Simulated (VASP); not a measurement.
# HfTaTiMo (P1) in VASP: further runs, part 2 of 2

VASP 6.6.1. The steps go on from the part before.

## 3. Single point, PBE

This run uses another cell than the first one, of 17.99 Å³/atom.

INCAR

```
PREC = Accurate ; ENCUT = 500
EDIFF = 1E-6 ; ISMEAR = 0
SIGMA = 0.1 ; LREAL = F
LASPH = T ; NELM = 120
ALGO = Normal ; ISIF = 2
LWAVE = F ; LCHARG = T
GGA = PE ; LELF = T
LVHAR = T ; ISYM = 0
NBANDS = 134 ; GGA_COMPAT = F
```

KPOINTS

```
Automatic mesh
0
Gamma
  2 2 2
  0.5 0.5 0.5
```

POSCAR

```
HfTaTiMo
1.0
   -7.0620929990      4.6918413339      1.6149875820
    7.0162741509      4.6199277702     -1.6086169990
   -2.3594246179     -4.6492077773     -4.9464107141
Ti Mo Hf Ta
5 5 5 5
Direct
    0.0592724145      0.3757272973      0.9345326711
    0.2574913050      0.7480178306      0.4966258483
    0.6485556063      0.5552324155      0.6902176864
    0.8281408229      0.9265166468      0.2740153801
    0.4665122010      0.1628301461      0.1046202389
    0.0977316444      0.6965513183      0.8022355659
    0.6138764295      0.2095755025      0.8131298381
    0.3993705126      0.7947352232      0.1834972094
    0.8060925092      0.5961739931      0.4042076445
    0.8834334020      0.3006697715      0.1924248999
    0.1373826760      0.0410578696      0.6950040291
    0.1896313423      0.4011475589      0.5907689066
    0.6894991776      0.8937893938      0.5865460325
    0.3258975711      0.1027248955      0.4168667698
   -0.0037428197      0.9980493480      0.0138171581
    0.5569772981      0.8648004709      0.9208446965
    0.3446718099      0.4286722180      0.2722840951
    0.7529223334      0.2521730473      0.5084310308
    0.5061452120      0.4994722525      1.0037489282
    0.9429254909      0.6444434896      0.0958684483
```

Potentials or basis: VASP PAW PBE potentials, release 64 (Ti_sv, Mo_sv, Hf_pv, Ta_pv).

Command:

```sh
cat potpaw_PBE.64/Ti_sv/POTCAR potpaw_PBE.64/Mo_sv/POTCAR potpaw_PBE.64/Hf_pv/POTCAR potpaw_PBE.64/Ta_pv/POTCAR > POTCAR
mpirun -np 1 vasp_std > vasp.out
```

OUTCAR:

```text
PREC = Accurate
   ENCUT = 500
   EDIFF = 1E-6
   ISMEAR = 0
   LREAL = F
   LASPH = T
   NELM = 120
   ISIF = 2
   GGA = PE
   ISYM = 0

 ion  position               nearest neighbor table
   1  0.059  0.376  0.935-  20 2.73   8 2.73  17 2.76  10 2.78  18 2.93  11 2.98  12 2.99  13 3.02
                            15 3.40
   2  0.257  0.748  0.497-   8 2.89   7 2.91  10 2.91  16 2.92  17 2.92   6 2.94  20 2.94  11 2.94
                            13 3.20  14 3.20  12 3.21
   3  0.649  0.555  0.690-   9 2.77  15 2.79  14 2.82  17 2.87  18 2.89  16 2.89  19 2.93  20 2.94
                            13 3.23  12 3.39
   4  0.828  0.927  0.274-  19 2.69  16 2.71  15 2.74  20 2.82  13 2.83  18 2.90  11 2.96  12 2.98
                             8 3.20
   5  0.467  0.163  0.105-   9 2.74  17 2.75  16 2.76   7 2.77  18 2.89  14 2.92  11 2.97   6 2.98
                            10 3.09  19 3.20
   6  0.098  0.697  0.802-  12 2.78  18 2.81   8 2.81   9 2.83  20 2.84  15 2.88   2 2.94   5 2.98
                            11 3.30  10 3.31  14 3.33  16 3.34
   7  0.614  0.210  0.813-  10 2.68  20 2.73   5 2.77  14 2.78  18 2.81  13 2.82  19 2.83   2 2.91
                             9 3.24  16 3.28   8 3.44  11 3.48
   8  0.399  0.795  0.183-  16 2.70   1 2.73  14 2.77   6 2.81  19 2.85  13 2.86  18 2.87   2 2.89
                             4 3.20  12 3.23  17 3.36  20 3.40   7 3.44
   9  0.806  0.596  0.404-  10 2.69   5 2.74   3 2.77  11 2.78   6 2.83  20 2.84  19 2.90  13 2.94
[... 9 lines left out ...]
  14  0.326  0.103  0.417-   8 2.77   7 2.78   3 2.82   5 2.92  11 2.94  20 2.97  15 3.03  12 3.07
                            18 3.15   2 3.20  19 3.25   6 3.33  17 3.38
  15  0.996  0.998  0.014-   4 2.74   3 2.79  17 2.80   6 2.88  11 2.92  10 2.94  14 3.03  13 3.03
                            12 3.19  20 3.23  16 3.28   9 3.36   1 3.40
  16  0.557  0.865  0.921-   8 2.70   4 2.71  10 2.74   5 2.76   3 2.89   2 2.92  12 2.94  13 2.94
                            18 3.21  15 3.28   7 3.28  19 3.33   6 3.34  17 3.57
  17  0.345  0.429  0.272-   5 2.75  19 2.76   1 2.76  15 2.80   3 2.87  13 2.89   2 2.92  12 2.94
                            11 3.15   9 3.34   8 3.36  14 3.38  10 3.49  16 3.57
  18  0.753  0.252  0.508-   7 2.81   6 2.81  10 2.87   8 2.87   5 2.89   3 2.89   4 2.90   1 2.93
                            14 3.15  16 3.21  20 3.23  13 3.23  12 3.25   9 3.26
  19  0.506  0.499  0.004-   4 2.69  17 2.76   7 2.83   8 2.85   9 2.90   3 2.93  11 2.94  12 3.03
                             5 3.20  13 3.22  20 3.24  14 3.25  16 3.33
  20  0.943  0.644  0.096-   1 2.73   7 2.73   4 2.82   6 2.84   9 2.84   3 2.94   2 2.94  14 2.97
                            10 3.21  15 3.23  18 3.23  19 3.24  11 3.29   8 3.40
[... 151 lines left out ...]

 number of electron     235.0000005 magnetization

 Free energy of the ion-electron system (eV)
  ---------------------------------------------------
  ext. energy  EPLUGINS =         0.00000000
  ---------------------------------------------------
  free energy    TOTEN  =      -202.14743748 eV

  energy without entropy =     -202.04154687  energy(sigma->0) =     -202.09449217

 E-fermi :   7.4056     XC(G=0): -12.2154

 val. band max:        7.3844874356   @ k =  -0.2500  -0.2500   0.2500
 cond. band min:       7.4203841035   @ k =  -0.2500  -0.2500   0.2500
 fundamental gap:      0.0358966678
 Fermi energy:         7.4055866495

 k-point     1 :       0.2500    0.2500    0.2500
  band No.  band energies     occupation
      1     -52.9291      2.00000
      2     -52.8640      2.00000
      3     -52.8327      2.00000
      4     -52.7823      2.00000
      5     -52.7531      2.00000
      6     -49.1752      2.00000
[... 517 lines left out ...]
    128       8.1390      0.00000
    129       8.3043      0.00000
 [bands above 129 left out]

------------------------ aborting loop because EDIFF is reached ----------------------------------------

  FORCE on cell =-STRESS in cart. coord.  units (eV):
  Direction    XX          YY          ZZ          XY          YZ          ZX
  --------------------------------------------------------------------------------------
  -------------------------------------------------------------------------------------
  Total       -0.4408505     -0.1613581     -0.1534723      0.0342509      0.0069694      0.0497954
  in kB       -1.9633010     -0.7185986     -0.6834794      0.1525342      0.0310377      0.2217608
  external PRESSURE =      -1.1217930 kB  Pullay stress =       0.0000000 kB

 VOLUME and BASIS-vectors are now :
 -----------------------------------------------------------------------------
  energy-cutoff  :      500.00
  volume of cell :      359.76
      direct lattice vectors                 reciprocal lattice vectors
    -7.062092999  4.691841334  1.614987582    -0.084308166  0.107017442 -0.060372577
     7.016274151  4.619927770 -1.608616999     0.043638215  0.107689191 -0.122034044
    -2.359424618 -4.649207777 -4.946410714    -0.041717889 -0.000080629 -0.182191689

 POSITION                                       TOTAL-FORCE (eV/Angst)
 -----------------------------------------------------------------------------------
      0.01266     -2.33091     -5.13126        -0.006996     -0.005357      0.007442
      2.25812      2.35498     -3.24394        -0.003276      0.006289      0.021923
     -2.31301      2.39909     -3.25985         0.009107     -0.007861      0.000673
      0.00577      6.89199     -1.50837        -0.000927      0.013632     -0.009016
     -2.39894      2.45466     -0.02601         0.011440     -0.014567     -0.006424
      2.30419     -0.05320     -4.93084         0.000462      0.016691      0.006398
[... 12 lines left out ...]
     -0.07886      4.66485     -0.00459         0.009739     -0.011675      0.022212
     -2.36363      6.95563      0.01195         0.005223      0.010340     -0.011169
 -----------------------------------------------------------------------------------
    total drift:                                0.000238     -0.000108      0.000376

  FREE ENERGIE OF THE ION-ELECTRON SYSTEM (eV)
  ---------------------------------------------------
  free  energy   TOTEN  =      -202.1474374751 eV

  energy  without entropy=     -202.0415468720  energy(sigma->0) =     -202.09449217
```

stdout:

```text
POSCAR found type information on POSCAR TiMoHfTa
 POSCAR found :  4 types and      20 ions
 scaLAPACK will be used
 -----------------------------------------------------------------------------
|                                                                             |
|                                                                             |
|     You have a (more or less) 'large supercell' and for larger cells it     |
|     might be more efficient to use real-space projection operators.         |
|     Therefore, try LREAL= Auto in the INCAR file.                           |
|     Mind: For very accurate calculation, you might also keep the            |
|     reciprocal projection scheme (i.e. LREAL=.FALSE.).                      |
|                                                                             |
 -----------------------------------------------------------------------------

 LDA part: xc-table for (Slater+PW92), standard interpolation
 POSCAR, INCAR and KPOINTS ok, starting setup
 FFT: planning ... GRIDC
 FFT: planning ... GRID_SOFT
 FFT: planning ... GRID
 WAVECAR not read
 entering main loop
```

Wall time 7 min (1 thread of Intel Xeon 6975P-C (Granite Rapids), shared host); peak memory 0.56 GiB.

What came out:

```
Free energy            : -202.1474 eV
Pressure               : -0.1 GPa
Largest force          : 0.037 eV/Å
Band gap on the k mesh : zero (an odd number of electrons rules out a gap without spin polarisation)
```

Forces in eV/Å, atoms in the order of the input:
```
Ti  -0.007 -0.005  0.007
Ti  -0.003  0.006  0.022
Ti   0.009 -0.008  0.001
Ti  -0.001  0.014 -0.009
Ti   0.011 -0.015 -0.006
Mo   0.000  0.017  0.006
Mo   0.006 -0.013  0.025
Mo   0.004 -0.003 -0.036
Mo   0.005  0.000 -0.029
Mo  -0.026  0.017  0.004
Hf  -0.001  0.002 -0.010
Hf   0.013 -0.001 -0.001
Hf   0.015  0.002 -0.001
Hf  -0.029 -0.002  0.002
Hf  -0.003  0.003  0.003
Ta  -0.008  0.010  0.009
Ta   0.002 -0.017  0.006
Ta  -0.003 -0.006 -0.004
Ta   0.010 -0.012  0.022
Ta   0.005  0.010 -0.011
```

Caveat: the k points lie up to 0.47 Å⁻¹ apart, too coarse for converged energies and pressures of a metal; spin-orbit coupling is left out, which moves the levels of the heavy elements.

## 4. Single point, PBE

INCAR

```
SYSTEM = HfTaTiMo
PREC = Accurate ; ENCUT = 500
EDIFF = 1E-6 ; ISMEAR = 0
SIGMA = 0.1 ; LREAL = .False.
LASPH = .True. ; NELM = 120
ALGO = Normal ; ISIF = 2
LWAVE = .False. ; LCHARG = .False.
GGA = PE ; ISYM = 0
NBANDS = 134 ; GGA_COMPAT = .False.
```

KPOINTS is that of step 3.

POSCAR

```
HfTaTiMo
1.0
   -4.9979296319      4.6574213202      2.3401914842
    4.9949476383      4.6513179761     -2.3369307768
   -1.6539060605     -4.6560696803     -6.9870662820
Ti Mo Hf Ta
5 5 5 5
Direct
    0.0950077899      0.7176645451      0.8208561959
    0.5642800869      0.8562817933      0.9203166117
    0.4076466179      0.7963367681      0.2022730260
    0.4198354624      0.1516376649      0.1027209192
    0.5282198517      0.4917138362      1.0196782316
    0.7012869426      0.9020472187      0.5970433532
    0.3561894533      0.4462067873      0.2906587917
   -0.0051221609     -0.0026326118     -0.0093164581
    0.7821947275      0.6025137345      0.3939784943
    0.8438024984      0.9414911465      0.2943068568
    0.1378444446      0.0395560059      0.6872551493
    0.2051383276      0.4180278531      0.6362079703
    0.2657232903      0.7444288130      0.4937566710
    0.6440424683      0.5430477971      0.6850313442
    0.8953130551      0.2978946644      0.1965076285
    0.0552734821      0.3566842140      0.9085091361
    0.5930237323      0.1814163595      0.7769636606
    0.2893103438      0.1033420047      0.3856091447
    0.7441041956      0.2247943981      0.4885595873
    0.9495366907      0.6739422409      0.0950034269
```

Potentials or basis: VASP PAW PBE potentials, release 64 (Ti_sv, Mo_sv, Hf_pv, Ta_pv).

Command:

```sh
cat potpaw_PBE.64/Ti_sv/POTCAR potpaw_PBE.64/Mo_sv/POTCAR potpaw_PBE.64/Hf_pv/POTCAR potpaw_PBE.64/Ta_pv/POTCAR > POTCAR
mpirun -np 1 vasp_std > vasp.out
```

OUTCAR:

```text
SYSTEM = HfTaTiMo
   PREC = Accurate
   ENCUT = 500
   EDIFF = 1E-6
   ISMEAR = 0
   LREAL = .False.
   LASPH = .True.
   NELM = 120
   ISIF = 2
   GGA = PE
   ISYM = 0

 ion  position               nearest neighbor table
   1  0.095  0.718  0.821-   8 2.63   3 2.78  14 2.81  11 2.84  12 2.84  16 2.87   9 3.04  20 3.05

   2  0.564  0.856  0.920-  10 2.68   8 2.82  17 2.90  14 3.01  13 3.03  20 3.13  15 3.18  12 3.23

   3  0.408  0.796  0.202-   1 2.78  10 2.79   7 2.81   6 2.81   4 2.87  20 2.88   5 2.91  18 2.91
                            19 3.14   9 3.16  13 3.19  16 3.23
[... 739 lines left out ...]
  in kB       -2.3627964     -0.0600485      0.9813942      0.1950605      0.3740787     -0.1626454
  external PRESSURE =      -0.4804836 kB  Pullay stress =       0.0000000 kB

 VOLUME and BASIS-vectors are now :
 -----------------------------------------------------------------------------
  energy-cutoff  :      500.00
  volume of cell :      360.93
      direct lattice vectors                 reciprocal lattice vectors
    -4.997929632  4.657421320  2.340191484    -0.120188533  0.107402536 -0.043121553
     4.994947638  4.651317976 -2.336930777     0.059971327  0.107475204 -0.085815556
    -1.653906060 -4.656069680 -6.987066282    -0.060313299  0.000025817 -0.128862049

 POSITION                                       TOTAL-FORCE (eV/Angst)
 -----------------------------------------------------------------------------------
      1.75224     -0.04139     -7.19017        -0.015570     -0.016349     -0.007289
     -0.06527      2.32587     -7.11086         0.012707      0.005660      0.016169
      1.60573      4.66080     -2.32031         0.032105      0.005122     -0.001377
     -1.51078      2.18239     -0.08959        -0.024849     -0.007837     -0.001132
     -0.21647      4.65564     -0.05046        -0.010204      0.012716      0.026757
      0.01324      4.68202     -4.63846        -0.023858     -0.017901      0.011106
[... 12 lines left out ...]
     -3.40418      2.23643     -2.19758        -0.000338      0.029031     -0.012127
     -1.53654      7.11477     -0.01665         0.025043     -0.027968      0.016174
 -----------------------------------------------------------------------------------
    total drift:                               -0.000003      0.000081     -0.000294

  FREE ENERGIE OF THE ION-ELECTRON SYSTEM (eV)
  ---------------------------------------------------
  free  energy   TOTEN  =      -202.5621942039 eV

  energy  without entropy=     -202.4605186456  energy(sigma->0) =     -202.51135642
```

stdout:

```text
POSCAR found type information on POSCAR TiMoHfTa
 POSCAR found :  4 types and      20 ions
 scaLAPACK will be used
 -----------------------------------------------------------------------------
|                                                                             |
|                                                                             |
|     You have a (more or less) 'large supercell' and for larger cells it     |
|     might be more efficient to use real-space projection operators.         |
|     Therefore, try LREAL= Auto in the INCAR file.                           |
|     Mind: For very accurate calculation, you might also keep the            |
|     reciprocal projection scheme (i.e. LREAL=.FALSE.).                      |
|                                                                             |
 -----------------------------------------------------------------------------

 LDA part: xc-table for (Slater+PW92), standard interpolation
 POSCAR, INCAR and KPOINTS ok, starting setup
 FFT: planning ... GRIDC
 FFT: planning ... GRID_SOFT
 FFT: planning ... GRID
 WAVECAR not read
 entering main loop
```

It took 6.1 min on 1 thread of Intel Xeon 6975P-C (Granite Rapids), shared host; peak memory 0.53 GiB.

What came out:

```
Free energy            : -202.5622 eV
Pressure               : 0.0 GPa
Largest force          : 0.047 eV/Å
Band gap on the k mesh : zero (an odd number of electrons rules out a gap without spin polarisation)
```

Forces on the atoms (eV/Å):
```
Ti  -0.016 -0.016 -0.007
Ti   0.013  0.006  0.016
Ti   0.032  0.005 -0.001
Ti  -0.025 -0.008 -0.001
Ti  -0.010  0.013  0.027
Mo  -0.024 -0.018  0.011
Mo  -0.006  0.000 -0.041
Mo   0.033 -0.002 -0.003
Mo  -0.043  0.007  0.002
Mo  -0.031  0.017 -0.013
Hf   0.004 -0.010  0.001
Hf   0.016 -0.013  0.006
Hf  -0.007  0.026 -0.003
Hf   0.001  0.027 -0.004
Hf  -0.014 -0.006  0.026
Ta  -0.011  0.002 -0.001
Ta   0.037  0.008 -0.007
Ta   0.025 -0.039 -0.011
Ta   0.000  0.029 -0.012
Ta   0.025 -0.028  0.016
```

Caveat: the k points lie up to 0.47 Å⁻¹ apart, too coarse for converged energies and pressures of a metal; spin-orbit coupling is left out, which moves the levels of the heavy elements.

## 5. The runs side by side

```csv
cell,gap on the mesh (eV),pressure (GPa),largest force (eV/Å)
"a = 8.552, b = 8.583, c = 7.223 Å, angles 119.7, 102.1, 113.9°, 20 atoms, atomic positions A",none,-0.2,0.03
"a = 8.631, b = 8.553, c = 7.187 Å, angles 119.3, 102.2, 114.4°, 20 atoms, atomic positions B",none,-0.1,0.04
"a = 7.221, b = 7.214, c = 8.558 Å, angles 102.7, 118.8, 99.7°, 20 atoms, atomic positions C",none,0.0,0.05
```

Alike in all rows: task single point; level PBE; potentials or basis VASP PAW PBE potentials, release 64 (Ti_sv, Mo_sv, Hf_pv, Ta_pv); no spin polarisation; k mesh 2 × 2 × 2, shifted; cutoff (eV) 500; smearing gaussian 0.1 eV.

Caveats: all runs use coarse meshes; spin-orbit coupling is left out, which moves the levels of the heavy elements.

Absolute energies hang on the potentials; compare differences alone.

The gap in the log of VASP goes by the Fermi energy; the results here count the filled bands.